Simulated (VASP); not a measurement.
# SmO5 in VASP: a series of runs, part 2 of 2

VASP 6.6.1. Earlier steps stand in the parts before.

## (3) Single point, PBE

This run uses another cell than the first one, of 12.80 Å³/atom.

INCAR reads:

```
ALGO = Normal
EDIFF = 1E-6
ENCUT = 600
GGA = PE
GGA_COMPAT = F
ISIF = 2
ISMEAR = 0
LASPH = T
LCHARG = F
LMAXMIX = 6
LREAL = F
LWAVE = F
NBANDS = 30
NELM = 200
PREC = Accurate
SIGMA = 0.1
```

KPOINTS reads:

```
k-points
0
Gamma
  12 12 8
```

POSCAR reads:

```
SmO5
1.0
    4.4775227040      0.0000000000      0.0000000000
   -2.2387613520      3.8776484076      0.0000000000
    0.0000000000      0.0000000000      4.4229732704
Sm O
1 5
Direct
    0.0000000000      0.0000000000      0.0000000000
    0.0000000000      0.0000000000      0.5000000000
    0.3333333333      0.6666666667      0.1512178168
    0.6666666667      0.3333333333      0.1512178168
    0.3333333333      0.6666666667      0.8487821832
    0.6666666667      0.3333333333      0.8487821832
```

Potentials or basis: VASP PAW PBE potentials, release 64 (Sm_3, O), 4f in core.

Started as:

```sh
$ cat potpaw_PBE.64/Sm_3/POTCAR potpaw_PBE.64/O/POTCAR > POTCAR
$ mpirun -np 1 vasp_std > vasp.out
```

OUTCAR:

```text
EDIFF = 1E-6
   ENCUT = 600
   GGA = PE
   ISIF = 2
   ISMEAR = 0
   LASPH = T
   LREAL = F
   NELM = 200
   PREC = Accurate

 ion  position               nearest neighbor table
   1  0.000  0.000  0.000-   2 2.21   2 2.21   4 2.67   5 2.67   6 2.67   3 2.67   3 2.67   5 2.67
                             4 2.67   6 2.67   4 2.67   6 2.67   3 2.67   5 2.67
   2  0.000  0.000  0.500-   1 2.21   1 2.21
   3  0.333  0.667  0.151-   5 1.34   1 2.67   1 2.67   1 2.67
   4  0.667  0.333  0.151-   6 1.34   1 2.67   1 2.67   1 2.67
   5  0.333  0.667  0.849-   3 1.34   1 2.67   1 2.67   1 2.67
   6  0.667  0.333  0.849-   4 1.34   1 2.67   1 2.67   1 2.67

  LATTYP: Found a hexagonal cell.
 ALAT       =     4.4775227040
 C/A-ratio  =     0.9878170504

  Lattice vectors:

 A1 = (   4.4775227040,   0.0000000000,   0.0000000000)
 A2 = (  -2.2387613520,   3.8776484076,   0.0000000000)
 A3 = (   0.0000000000,   0.0000000000,   4.4229732704)

Analysis of symmetry for initial positions (statically):
=====================================================================
 Subroutine PRICEL returns:
 Original cell was already a primitive cell.

 Routine SETGRP: Setting up the symmetry group for a
 hexagonal supercell.

 Subroutine GETGRP returns: Found 24 space group operations
 (whereof 24 operations were pure point group operations)
 out of a pool of 24 trial point group operations.

The static configuration has the point symmetry D_6h.

Analysis of symmetry for dynamics (positions and initial velocities):
=====================================================================
 Subroutine PRICEL returns:
 Original cell was already a primitive cell.

 Routine SETGRP: Setting up the symmetry group for a
 hexagonal supercell.

 Subroutine GETGRP returns: Found 24 space group operations
 (whereof 24 operations were pure point group operations)
[... 125 lines left out ...]
   ISMEAR =     0;   SIGMA  =   0.10  broadening in eV -4-tet -1-fermi 0-gaus
   EFERMI_NEDOS =   21; number of points for ismear=-14 and -15
   IALGO  =     38    algorithm
   IMIX   =      4    mixing-type and parameters
     AMIX     =   0.40;   BMIX     =  1.00
     AMIX_MAG =   1.60;   BMIX_MAG =  1.00
  volume/ion in A,a.u.               =      12.80        86.37
  Fermi-wavevector in a.u.,A,eV,Ry     =   1.328095  2.509736 23.998464  1.763837
  Thomas-Fermi vector in A             =   2.457359
   LORBIT       =      0    0 simple, 1 ext, 2 COOP (PROOUT), +10 PAW based schemes
   GGA     = PE    functional components
   LHFCALC =     F    Hartree Fock is set to
   AEXX    =    0.0000 exact exchange contribution
   IVDW    =     0    specifies the selected vdW correction
   LEPSILON=     F    determine dielectric tensor
   LRPA    =     F    only Hartree local field effects (RPA)
 non-spin polarized calculation
 Gauss-broadening in eV      SIGMA  =   0.10
  energy-cutoff  :      600.00
  volume of cell :       76.79
 maximum number of plane-waves:      2604
 NGX is ok and might be reduce to    36
   NGX = 17   NGY = 17   NGZ = 17

 number of electron      41.0000002 magnetization

 Free energy of the ion-electron system (eV)
  ---------------------------------------------------
  ext. energy  EPLUGINS =         0.00000000
  ---------------------------------------------------
  free energy    TOTEN  =       -35.45764951 eV

  energy without entropy =      -35.41974677  energy(sigma->0) =      -35.43869814

 E-fermi :   1.2033     XC(G=0): -10.0857

 val. band max:        1.2029691234   @ k =   0.1667   0.0833   0.0000
 cond. band min:       1.2044138441   @ k =   0.4167   0.0833   0.2500
 fundamental gap:      0.0014447207
 Fermi energy:         1.2032943345

 k-point     1 :       0.0000    0.0000    0.0000
  band No.  band energies     occupation
      1     -38.3975      2.00000
      2     -23.3730      2.00000
      3     -22.5805      2.00000
      4     -17.9755      2.00000
      5     -17.9755      2.00000
      6     -17.7636      2.00000
[... 781 lines left out ...]
     29       9.0027      0.00000
     30      11.1706      0.00000

 [... further k-points ...]
[... 5 lines left out ...]
  --------------------------------------------------------------------------------------
  -------------------------------------------------------------------------------------
  Total       -0.1266071     -0.1266071      1.5498543      0.0000000     -0.0000000      0.0000000
  in kB       -2.6414842     -2.6414842     32.3355984      0.0000000     -0.0000000      0.0000000
  external PRESSURE =       9.0175433 kB  Pullay stress =       0.0000000 kB

 VOLUME and BASIS-vectors are now :
 -----------------------------------------------------------------------------
  energy-cutoff  :      600.00
  volume of cell :       76.79
      direct lattice vectors                 reciprocal lattice vectors
     4.477522704  0.000000000  0.000000000     0.223337784  0.128944130  0.000000000
    -2.238761352  3.877648408  0.000000000     0.000000000  0.257888260  0.000000000
     0.000000000  0.000000000  4.422973270     0.000000000  0.000000000  0.226092255

 POSITION                                       TOTAL-FORCE (eV/Angst)
 -----------------------------------------------------------------------------------
      0.00000      0.00000      0.00000         0.000000     -0.000000      0.000000
      0.00000      0.00000      2.21149         0.000000     -0.000000      0.000000
     -0.00000      2.58510      0.66883        -0.000000      0.000000      0.477160
      2.23876      1.29255      0.66883         0.000000     -0.000000      0.477160
     -0.00000      2.58510      3.75414        -0.000000      0.000000     -0.477160
      2.23876      1.29255      3.75414        -0.000000     -0.000000     -0.477160
 -----------------------------------------------------------------------------------
    total drift:                               -0.000000      0.000000      0.000000

  FREE ENERGIE OF THE ION-ELECTRON SYSTEM (eV)
  ---------------------------------------------------
  free  energy   TOTEN  =       -35.4576495069 eV

  energy  without entropy=      -35.4197467681  energy(sigma->0) =      -35.43869814
```

It took 6.3 min on 1 thread of Intel Xeon Platinum 8259CL at 2.50GHz (Skylake/Cascade Lake), shared host; peak memory 0.35 GiB.

Results:

```yaml
Free_energy: -35.4576 eV
Pressure: 0.9 GPa
Largest_force: 0.477 eV/Å
Band_gap_on_the_k_mesh: zero (an odd number of electrons rules out a gap without spin polarisation)
```

Forces on the atoms (eV/Å):
```
Sm   0.000  0.000  0.000
O    0.000  0.000  0.000
O    0.000  0.000  0.477
O    0.000  0.000  0.477
O    0.000  0.000 -0.477
O    0.000  0.000 -0.477
```

Stress tensor (GPa, compression positive):
```
-0.26  0.00  0.00
 0.00 -0.26  0.00
 0.00  0.00  3.23
```

Caveat: spin-orbit coupling is left out, which moves the levels of the heavy elements; the 4f electrons are frozen in the core, so they carry no moment and show no levels; an odd number of electrons without spin polarisation forces a metal; a magnetic or distorted state may lie lower; the run has no spin polarisation. Spin polarisation is off, so any magnetic state and its effect on volume and gap are missing.

## (4) Relaxation of cell and atoms, PBE

INCAR reads:

```
PREC     = Accurate       # precision mode
ENCUT    = 600            # plane-wave cutoff, eV
EDIFF    = 1E-7           # SCF threshold, eV
ISMEAR   = 0              # smearing method
SIGMA    = 0.1            # smearing width, eV
LREAL    = False          # projectors in reciprocal space
LASPH    = True           # aspherical terms in the spheres
NELM     = 200            # most SCF steps
ALGO     = Normal         # electronic algorithm
ISIF     = 3              # what is computed and relaxed
LWAVE    = False          # write WAVECAR
LCHARG   = False          # write CHGCAR
GGA      = PE             # functional
IBRION   = 2              # ionic algorithm
NSW      = 100            # ionic steps
EDIFFG   = -0.01          # ionic threshold
GGA_COMPAT= False        
NELMIN   = 4            
LMAXMIX  = 6              # l up to which the mixer works
```

KPOINTS reads:

```
regular mesh
0
Gamma
  12 12 8
```

POSCAR reads:

```
SmO5
1.0
    4.4770843279      0.0000000000      0.0000000000
   -2.2385421640      3.8772687629      0.0000000000
    0.0000000000      0.0000000000      4.4007279925
Sm O
1 5
Direct
    0.0000000000      0.0000000000      0.0000000000
    0.0000000000      0.0000000000      0.5000000000
    0.3333333333      0.6666666667      0.1519190633
    0.6666666667      0.3333333333      0.1519190633
    0.3333333333      0.6666666667      0.8480809367
    0.6666666667      0.3333333333      0.8480809367
```

Started as:

```sh
$ cat potpaw_PBE.64/Sm_3/POTCAR potpaw_PBE.64/O/POTCAR > POTCAR
$ mpirun -np 1 vasp_std > vasp.out
```

Run time: 19 min. Hardware: 1 thread of Intel Xeon Platinum 8259CL at 2.50GHz (Skylake/Cascade Lake), shared host; peak memory 0.33 GiB.

It converged, with:

```
Free energy                           : -35.4641 eV
Relaxed volume                        : 12.79 Å³/atom
Relaxed cell                          : a = 4.464 Å, b = 4.464 Å, c = 4.448 Å, α = 90.00°, β = 90.00°, γ = 120.00°
Space group after relaxing (to 0.1 Å) : P6/mmm (No. 191)
Energy gained by relaxing             : 1.8 meV/atom
Ionic steps                           : 6
Pressure after relaxing               : -0.1 GPa
Band gap on the k mesh                : zero (an odd number of electrons rules out a gap without spin polarisation)
```

The path:
| step | energy change (eV) | largest force (eV/Å) | pressure (GPa) | volume (Å³) |
| --- | --- | --- | --- | --- |
| 1 | 0.0000 | 0.4819 | 1.38 | 76.39 |
| 2 | 0.0952 | 1.7555 | -4.43 | 77.61 |
| 3 | -0.0082 | 0.0933 | -0.03 | 76.65 |
| 4 | -0.0082 | 0.0742 | 0.01 | 76.64 |
| 5 | -0.0101 | 0.0435 | -0.04 | 76.69 |
| 6 | -0.0110 | 0.0015 | -0.07 | 76.75 |

Final structure:
```
CELL_PARAMETERS angstrom
4.46351 0.00000 0.00000
-2.23175 3.86551 0.00000
0.00000 0.00000 4.44830
ATOMIC_POSITIONS crystal
Sm 0.00000 0.00000 0.00000
O 0.00000 0.00000 0.50000
O 0.33333 0.66667 0.15186
O 0.66667 0.33333 0.15186
O 0.33333 0.66667 0.84814
O 0.66667 0.33333 0.84814
```

Levels at points of the mesh, in eV from the Fermi level:
| k point | band 16 | band 17 | band 18 | band 19 | band 20 | band 21 | band 22 | band 23 | band 24 |
| --- | --- | --- | --- | --- | --- | --- | --- | --- | --- |
| (0.00, 0.00, 0.00) | -1.35 | -1.35 | -0.42 | -0.42 | -0.37 | -0.37 | 0.01 | 6.19 | 6.19 |
| (0.50, 0.00, 0.00) | -1.96 | -1.04 | -0.47 | -0.42 | -0.27 | 0.09 | 0.32 | 4.91 | 5.81 |
| (0.00, 0.00, 0.50) | -2.75 | -1.73 | -1.73 | -1.54 | -1.54 | 0.55 | 0.55 | 4.84 | 6.38 |
| (0.50, 0.00, 0.50) | -2.84 | -2.77 | -1.46 | -1.16 | -0.07 | 0.09 | 0.25 | 4.97 | 5.67 |

Caveat: spin-orbit coupling is left out, which moves the levels of the heavy elements; the 4f electrons are frozen in the core, so they carry no moment and show no levels; an odd number of electrons without spin polarisation forces a metal; a magnetic or distorted state may lie lower; the run has no spin polarisation. Spin polarisation is off, so any magnetic state and its effect on volume and gap are missing.

## (5) Summary

```csv
task,cell,k mesh,gap on the mesh (eV),pressure (GPa),largest force (eV/Å)
single point,"a = 4.477, b = 4.477, c = 4.401 Å, angles 90.0, 90.0, 120.0°, 6 atoms, atomic positions A",6 × 6 × 4,none,1.0,0.50
single point,"a = 4.478, b = 4.478, c = 4.423 Å, angles 90.0, 90.0, 120.0°, 6 atoms, atomic positions B",12 × 12 × 8,none,0.9,0.48
relaxation of cell and atoms,"relaxed from a = 4.477, b = 4.477, c = 4.401 Å, angles 90.0, 90.0, 120.0°, 6 atoms, atomic positions C",12 × 12 × 8,none,-0.1,-
```

Alike in all rows: level PBE; potentials or basis VASP PAW PBE potentials, release 64 (Sm_3, O), 4f in core; no spin polarisation; cutoff (eV) 600; smearing gaussian 0.1 eV.

Caveats: spin-orbit coupling is left out, which moves the levels of the heavy elements; the 4f electrons are frozen in the core, so they carry no moment and show no levels; an odd number of electrons without spin polarisation forces a metal; a magnetic or distorted state may lie lower; the run has no spin polarisation.

Total energies depend on the potentials used, so only differences within one code and one set of settings carry meaning.

The gap in the log of VASP goes by the Fermi energy; the results here count the filled bands.